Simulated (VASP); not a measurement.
# BaCd3Se4 (Amm2) in VASP: notebook

Runs on BaCd3Se4. Level: PBE. Tasks: single point.

Program: VASP 6.6.1. These are calculated values, not measurements. Logs are shortened: lines on timing, memory, paths and dates and some standing lists are left out, and cuts for length are marked.

### Step 1. The cell of the first run

It takes space group Amm2 (No. 38, orthorhombic). The conventional cell has a = 4.609 Å, b = 4.447 Å, c = 26.963 Å, α = 90.00°, β = 90.00°, γ = 90.00°. Ba (site symmetry mm2) has 7 Se at 3.26 to 4.76 Å and 2 Cd at 4.02 Å and 4 Ba at 4.45 to 4.61 Å within 4.8 Å. Cd (site symmetry mm2) has 4 Se at 2.74 to 2.79 Å within 3.6 Å. Within 3.6 Å of Cd (site symmetry mm2) lie 4 Se at 2.74 to 2.79 Å. Within 3.6 Å of Cd (site symmetry mm2) lie 4 Se at 2.73 to 2.86 Å. Se (site symmetry mm2) has 4 Cd at 2.74 to 2.79 Å within 3.6 Å. Within 3.6 Å of Se (site symmetry mm2) lie 4 Cd at 2.73 to 2.79 Å. Within 3.8 Å of Se (site symmetry mm2) lie 2 Cd at 2.86 Å and 4 Ba at 3.53 Å. Within 3.6 Å of Se (site symmetry mm2) lie 2 Cd at 2.74 Å and 2 Ba at 3.26 Å.

### Step 2. Single point, PBE (34.54 Å³/atom)

Contents of INCAR:

```
SYSTEM = BaCd3Se4
  ALGO = Normal
  EDIFF = 1E-6
  ENCUT = 500
  GGA = PE
  GGA_COMPAT = .FALSE.
  ISIF = 2
  ISMEAR = 0
  LASPH = .TRUE.
  LCHARG = .FALSE.
  LREAL = .FALSE.
  LWAVE = .FALSE.
  NBANDS = 45
  NELM = 120
  PREC = Accurate
  SIGMA = 0.02
```

Contents of KPOINTS:

```
k-points
0
G
  6 6 6
  0 0 0
```

Contents of POSCAR:

```
BaCd3Se4
1.0
    4.6086154635      0.0000000000      0.0000000000
    0.0000000000      2.2236873418     13.4813037849
    0.0000000000     -2.2236873418     13.4813037849
Ba Cd Se
1 3 4
Direct
    0.0000000000      0.7693883154      0.7693883154
    0.5000000000      0.4127772577      0.4127772577
    0.0000000000      0.0301893144      0.0301893144
    0.5000000000      0.6471968545      0.6471968545
    0.5000000000      0.9754943695      0.9754943695
    0.0000000000      0.5928684446      0.5928684446
    0.5000000000      0.2141182809      0.2141182809
    0.0000000000      0.3575879961      0.3575879961
```

Potentials or basis: VASP PAW PBE potentials, release 64 (Ba_sv, Cd, Se).

The run is started by

```bash
$ cat potpaw_PBE.64/Ba_sv/POTCAR potpaw_PBE.64/Cd/POTCAR potpaw_PBE.64/Se/POTCAR > POTCAR
$ mpirun -np 1 vasp_std > vasp.out
```

OUTCAR:

```text
SYSTEM = BaCd3Se4
   EDIFF = 1E-6
   ENCUT = 500
   GGA = PE
   ISIF = 2
   ISMEAR = 0
   LASPH = .TRUE.
   LREAL = .FALSE.
   NELM = 120
   PREC = Accurate

 ion  position               nearest neighbor table
   1  0.000  0.769  0.769-   8 3.26   8 3.26   7 3.53   7 3.53   7 3.53   7 3.53   4 4.02   4 4.02

   2  0.500  0.413  0.413-   8 2.74   8 2.74   5 2.79   5 2.79
   3  0.000  0.030  0.030-   5 2.74   5 2.74   6 2.79   6 2.79
   4  0.500  0.647  0.647-   6 2.73   6 2.73   7 2.86   7 2.86   1 4.02   1 4.02
   5  0.500  0.975  0.975-   3 2.74   3 2.74   2 2.79   2 2.79
   6  0.000  0.593  0.593-   4 2.73   4 2.73   3 2.79   3 2.79
   7  0.500  0.214  0.214-   4 2.86   4 2.86   1 3.53   1 3.53   1 3.53   1 3.53
   8  0.000  0.358  0.358-   2 2.74   2 2.74   1 3.26   1 3.26

  LATTYP: Found a base centered orthorhombic cell.
 ALAT       =     4.4473746836
 B/A-ratio  =     6.0625896148
 C/A-ratio  =     1.0362552722

  Lattice vectors:

 A1 = (   0.0000000000,   2.2236873418, -13.4813037849)
 A2 = (   0.0000000000,   2.2236873418,  13.4813037849)
 A3 = (   4.6086154635,   0.0000000000,   0.0000000000)

Analysis of symmetry for initial positions (statically):
=====================================================================
 Subroutine PRICEL returns:
 Original cell was already a primitive cell.

 Routine SETGRP: Setting up the symmetry group for a
 base centered orthorhombic supercell.

 Subroutine GETGRP returns: Found  4 space group operations
 (whereof  4 operations were pure point group operations)
 out of a pool of  8 trial point group operations.

The static configuration has the point symmetry C_2v.

Analysis of symmetry for dynamics (positions and initial velocities):
=====================================================================
 Subroutine PRICEL returns:
 Original cell was already a primitive cell.

 Routine SETGRP: Setting up the symmetry group for a
 base centered orthorhombic supercell.

 Subroutine GETGRP returns: Found  4 space group operations
 (whereof  4 operations were pure point group operations)
 out of a pool of  8 trial point group operations.

The dynamic configuration has the point symmetry C_2v.

 Subroutine INISYM returns: Found  4 space group operations
 (whereof  4 operations are pure point group operations),
 and found     1 'primitive' translations

----------------------------------------------------------------------------------------

                                     Primitive cell

  volume of cell :     276.3160

  direct lattice vectors                    reciprocal lattice vectors
     4.608615463  0.000000000  0.000000000     0.216984907  0.000000000  0.000000000
     0.000000000  2.223687342 13.481303785     0.000000000  0.224851754  0.037088401
     0.000000000 -2.223687342 13.481303785     0.000000000 -0.224851754  0.037088401

  length of vectors
     4.608615463 13.663467244 13.663467244     0.216984907  0.227890019  0.227890019

  position of ions in fractional coordinates (direct lattice)
     0.000000000  0.769388315  0.769388315
     0.500000000  0.412777258  0.412777258
     0.000000000  0.030189314  0.030189314
     0.500000000  0.647196855  0.647196855
     0.500000000  0.975494369  0.975494369
     0.000000000  0.592868445  0.592868445
     0.500000000  0.214118281  0.214118281
     0.000000000  0.357587996  0.357587996

  ion indices of the primitive-cell ions
   primitive index   ion index
                 1           1
                 2           2
                 3           3
                 4           4
                 5           5
                 6           6
                 7           7
                 8           8

----------------------------------------------------------------------------------------

 KPOINTS: k-points

Automatic generation of k-mesh.
 Grid dimensions read from file:
 generate k-points for:    6    6    6

 Generating k-lattice:

  Cartesian coordinates                     Fractional coordinates (reciprocal lattice)
     0.036164151  0.000000000  0.000000000     0.166666667  0.000000000  0.000000000
     0.000000000  0.037475292  0.006181400     0.000000000  0.166666667  0.000000000
     0.000000000 -0.037475292  0.006181400     0.000000000  0.000000000  0.166666667

  Length of vectors
     0.036164151  0.037981670  0.037981670

  Shift w.r.t. Gamma in fractional coordinates (k-lattice)
     0.000000000  0.000000000  0.000000000

 Subroutine IBZKPT returns following result:
 ===========================================

 Found     52 irreducible k-points:

 Following reciprocal coordinates:
            Coordinates               Weight
  0.000000  0.000000  0.000000      1.000000
  0.166667  0.000000  0.000000      2.000000
  0.333333  0.000000  0.000000      2.000000
  0.500000  0.000000  0.000000      1.000000
  0.000000  0.166667  0.000000      4.000000
  0.166667  0.166667  0.000000      8.000000
[... 16 lines left out ...]
  0.333333  0.333333  0.166667      8.000000
  0.500000  0.333333  0.166667      4.000000
 [... further k-points ...]
   k-points           NKPTS =     52   k-points in BZ     NKDIM =     52   number of bands    NBANDS=     45
   number of dos      NEDOS =    301   number of ions     NIONS =      8
   total plane-waves  NPLWV = 360000
   dimension x,y,z NGX =    36 NGY =  100 NGZ =  100
   dimension x,y,z NGXF=    72 NGYF=  200 NGZF=  200
   ions per type =               1   3   4
   NGX,Y,Z   is equivalent  to a cutoff of  12.99, 12.17, 12.17 a.u.
   NGXF,Y,Z  is equivalent  to a cutoff of  25.97, 24.33, 24.33 a.u.
 SYSTEM =  BaCd3Se4
   PREC   = accura    normal or accurate (medium, high low for compatibility)
   ISTART =      0    job   : 0-new  1-cont  2-samecut
   ICHARG =      2    charge: 1-file 2-atom 10-const
   ISPIN  =      1    spin polarized calculation?
   LNONCOLLINEAR =      F non collinear calculations
   LSORBIT =      F    spin-orbit coupling
   LASPH  =      T    aspherical Exc in radial PAW
   ENCUT  =  500.0 eV  36.75 Ry    6.06 a.u.   8.40 24.91 24.91*2*pi/ulx,y,z
   NELM   =    120;   NELMIN=  2; NELMDL= -5     # of ELM steps
   EDIFF  = 0.1E-05   stopping-criterion for ELM
   LREAL  =      F    real-space projection
   EDIFFG = 0.1E-04   stopping-criterion for IOM
   NSW    =      0    number of steps for IOM
   IBRION =     -1    ionic relax: 0-MD 1-quasi-New 2-CG
   NFREE  =      0    steps in history (QN), initial steepest desc. (CG)
   ISIF   =      2    stress and relaxation
   ISYM   =      2    0-nonsym 1-usesym 2-fastsym
   POTIM  = 0.5000    time-step for ionic-motion
   TEBEG  =    0.0;   TEEND  =   0.0 temperature during run
   PSTRESS=    0.0 pullay stress
   NELECT =      70.0000    total number of electrons
   NUPDOWN=      -1.0000    fix difference up-down
   EMIN   =  10.00;   EMAX   =-10.00  energy-range for DOS
   EFERMI =   0.00;   METHOD = LEGACY
   ISMEAR =     0;   SIGMA  =   0.02  broadening in eV -4-tet -1-fermi 0-gaus
   EFERMI_NEDOS =   21; number of points for ismear=-14 and -15
   IALGO  =     38    algorithm
   IMIX   =      4    mixing-type and parameters
     AMIX     =   0.40;   BMIX     =  1.00
     AMIX_MAG =   1.60;   BMIX_MAG =  1.00
  volume/ion in A,a.u.               =      34.54       233.08
  Fermi-wavevector in a.u.,A,eV,Ry     =   1.035871  1.957511 14.599429  1.073028
  Thomas-Fermi vector in A             =   2.170234
   LORBIT       =      0    0 simple, 1 ext, 2 COOP (PROOUT), +10 PAW based schemes
   GGA     = PE    functional components
   LHFCALC =     F    Hartree Fock is set to
   AEXX    =    0.0000 exact exchange contribution
   IVDW    =     0    specifies the selected vdW correction
   LEPSILON=     F    determine dielectric tensor
   LRPA    =     F    only Hartree local field effects (RPA)
 non-spin polarized calculation
 Gauss-broadening in eV      SIGMA  =   0.02
  energy-cutoff  :      500.00
  volume of cell :      276.32
 maximum number of plane-waves:      7050
 NGX is ok and might be reduce to    36

 number of electron      69.9999984 magnetization

 Free energy of the ion-electron system (eV)
  ---------------------------------------------------
  ext. energy  EPLUGINS =         0.00000000
  ---------------------------------------------------
  free energy    TOTEN  =       -25.28044861 eV

  energy without entropy =      -25.28044861  energy(sigma->0) =      -25.28044861

 E-fermi :   0.5583     XC(G=0):  -8.1657

 val. band max:        0.4033835309   @ k =   0.0000   0.0000   0.0000
 cond. band min:       0.8951005995   @ k =   0.0000   0.0000   0.0000
 fundamental gap:      0.4917170686
 Fermi energy:         0.5583125822

 k-point     1 :       0.0000    0.0000    0.0000
  band No.  band energies     occupation
      1     -27.0359      2.00000
      2     -12.4425      2.00000
      3     -12.2554      2.00000
      4     -12.0470      2.00000
      5     -11.7571      2.00000
      6     -11.3977      2.00000
[... 37 lines left out ...]
     44       5.2752      0.00000
     45       5.3408      0.00000

 k-point     2 :       0.1667    0.0000    0.0000
  band No.  band energies     occupation
      1     -27.0335      2.00000
      2     -12.4550      2.00000
      3     -12.3213      2.00000
      4     -12.0411      2.00000
      5     -11.7274      2.00000
      6     -11.3800      2.00000
[... 37 lines left out ...]
     44       5.0141      0.00000
     45       5.7095      0.00000

 k-point     3 :       0.3333    0.0000    0.0000
  band No.  band energies     occupation
      1     -27.0285      2.00000
      2     -12.5667      2.00000
      3     -12.3391      2.00000
      4     -12.0292      2.00000
      5     -11.6687      2.00000
      6     -11.3445      2.00000
[... 997 lines left out ...]
     44       5.6520      0.00000
     45       5.7846      0.00000

 k-point    24 :       0.5000    0.3333    0.1667
  band No.  band energies     occupation
      1     -27.0224      2.00000
      2     -12.5853      2.00000
      3     -12.3045      2.00000
      4     -12.1087      2.00000
      5     -11.6177      2.00000
      6     -11.3052      2.00000
[... 37 lines left out ...]
     44       5.6135      0.00000
     45       5.9197      0.00000

 [... further k-points ...]

------------------------ aborting loop because EDIFF is reached ----------------------------------------

  FORCE on cell =-STRESS in cart. coord.  units (eV):
  Direction    XX          YY          ZZ          XY          YZ          ZX
  --------------------------------------------------------------------------------------
  -------------------------------------------------------------------------------------
  Total       -4.9236159     -4.9504514     -4.9067553      0.0000000      0.0000000      0.0000000
  in kB      -28.5488525    -28.7044546    -28.4510891      0.0000000      0.0000000      0.0000000
  external PRESSURE =     -28.5681321 kB  Pullay stress =       0.0000000 kB

 VOLUME and BASIS-vectors are now :
 -----------------------------------------------------------------------------
  energy-cutoff  :      500.00
  volume of cell :      276.32
      direct lattice vectors                 reciprocal lattice vectors
     4.608615463  0.000000000  0.000000000     0.216984907  0.000000000  0.000000000
     0.000000000  2.223687342 13.481303785     0.000000000  0.224851754  0.037088401
     0.000000000 -2.223687342 13.481303785     0.000000000 -0.224851754  0.037088401

 POSITION                                       TOTAL-FORCE (eV/Angst)
 -----------------------------------------------------------------------------------
      0.00000      0.00000     20.74472         0.000000      0.000000     -0.033605
      2.30431      0.00000     11.12955         0.000000      0.000000      0.006212
      0.00000      0.00000      0.81398         0.000000      0.000000      0.004740
      2.30431      0.00000     17.45011         0.000000      0.000000      0.005158
      2.30431      0.00000     26.30187         0.000000      0.000000     -0.004364
      0.00000      0.00000     15.98528         0.000000      0.000000     -0.006659
      2.30431      0.00000      5.77319         0.000000      0.000000     -0.012721
      0.00000      0.00000      9.64150         0.000000      0.000000      0.041240
 -----------------------------------------------------------------------------------
    total drift:                                0.000000     -0.000000     -0.000218

  FREE ENERGIE OF THE ION-ELECTRON SYSTEM (eV)
  ---------------------------------------------------
  free  energy   TOTEN  =       -25.2804486072 eV

  energy  without entropy=      -25.2804486072  energy(sigma->0) =      -25.28044861
```

Wall time 42 min (1 thread of Intel Xeon 8259CL, shared host); peak memory 1.1 GiB.

What came out:

```yaml
Free_energy: -25.2804 eV
Pressure: -2.9 GPa
Largest_force: 0.041 eV/Å
Band_gap_on_the_k_mesh: 0.49 eV
```

Forces on the atoms (eV/Å):
```
Ba   0.000  0.000 -0.034
Cd   0.000  0.000  0.006
Cd   0.000  0.000  0.005
Cd   0.000  0.000  0.005
Se   0.000  0.000 -0.004
Se   0.000  0.000 -0.007
Se   0.000  0.000 -0.013
Se   0.000  0.000  0.041
```

Caveat: semilocal functionals underestimate gaps, and a narrow one can read as zero; spin-orbit coupling is left out, which moves the levels of the heavy elements. A k mesh can miss the band edges.

### Step 3. Single point, PBE

This run uses another cell than the first one, of 31.40 Å³/atom.

Contents of INCAR:

```
  PREC = Accurate
  ENCUT = 520
  EDIFF = 1E-6
  ISMEAR = 0
  SIGMA = 0.1
  LREAL = False
  LASPH = True
  NELM = 80
  ALGO = Normal
  ISIF = 2
  LWAVE = False
  LCHARG = True
  GGA = PE
  LELF = True
  LVHAR = True
  NBANDS = 45
```

Contents of KPOINTS:

```
regular mesh
0
Gamma
  4 4 4
```

Contents of POSCAR:

```
BaCd3Se4
1.0
    0.0000000000      4.2988898572      0.0000000000
    4.4815596589      0.0000000000      0.0000000000
    0.0000000000     -2.1494449286    -13.0385081240
Ba Cd Se
1 3 4
Direct
    0.2321845029      0.0000000000      0.4643690059
    0.5880374352      0.5000000000      0.1760748705
    0.9697754656      0.0000000000      0.9395509311
    0.3519051869      0.5000000000      0.7038103738
    0.0245211697      0.5000000000      0.0490423393
    0.4063312568      0.0000000000      0.8126625137
    0.7844254043      0.5000000000      0.5688508087
    0.6431987453      0.0000000000      0.2863974906
```

Potentials or basis: VASP PAW PBE potentials, release 64 (Ba_sv, Cd, Se).

The run is started by

```bash
$ cat potpaw_PBE.64/Ba_sv/POTCAR potpaw_PBE.64/Cd/POTCAR potpaw_PBE.64/Se/POTCAR > POTCAR
$ mpirun -np 1 vasp_std > vasp.out
```

Run time: 7 min. Hardware: 1 thread of Intel Xeon 8259CL, shared host; peak memory 0.43 GiB.

The run converged. Its results:

- Free energy: -25.4597 eV
- Pressure: 0.4 GPa
- Largest force: 0.050 eV/Å
- Band gap on the k mesh: 0.67 eV

Forces on the atoms (eV/Å):
```
Ba   0.000  0.000 -0.048
Cd   0.000  0.000  0.011
Cd   0.000  0.000  0.001
Cd   0.000  0.000 -0.007
Se   0.000  0.000 -0.005
Se   0.000  0.000 -0.002
Se   0.000  0.000  0.000
Se   0.000  0.000  0.050
```

Stress tensor (GPa, compression positive):
```
0.39 0.00 0.00
0.00 0.45 0.00
0.00 0.00 0.31
```

Levels at points of the mesh, in eV from the valence-band top:
```tsv
k point	band 33	band 34	band 35	band 36	band 37	band 38
(0.00, 0.00, 0.00)	-0.40	-0.33	0.00	0.67	1.74	2.65
(0.50, 0.00, 0.00)	-0.82	-0.71	-0.57	1.54	2.55	2.79
(0.00, 0.50, 0.00)	-0.74	-0.58	-0.13	2.19	2.34	2.62
(0.50, 0.50, 0.00)	-1.60	-1.18	-1.02	2.93	3.22	3.27
(0.00, 0.00, 0.50)	-0.59	-0.39	-0.06	1.06	1.88	2.37
(0.00, 0.50, 0.50)	-0.92	-0.58	-0.13	2.09	2.57	3.06
```

Caveat: semilocal functionals underestimate gaps, and a narrow one can read as zero; spin-orbit coupling is left out, which moves the levels of the heavy elements. A k mesh can miss the band edges.
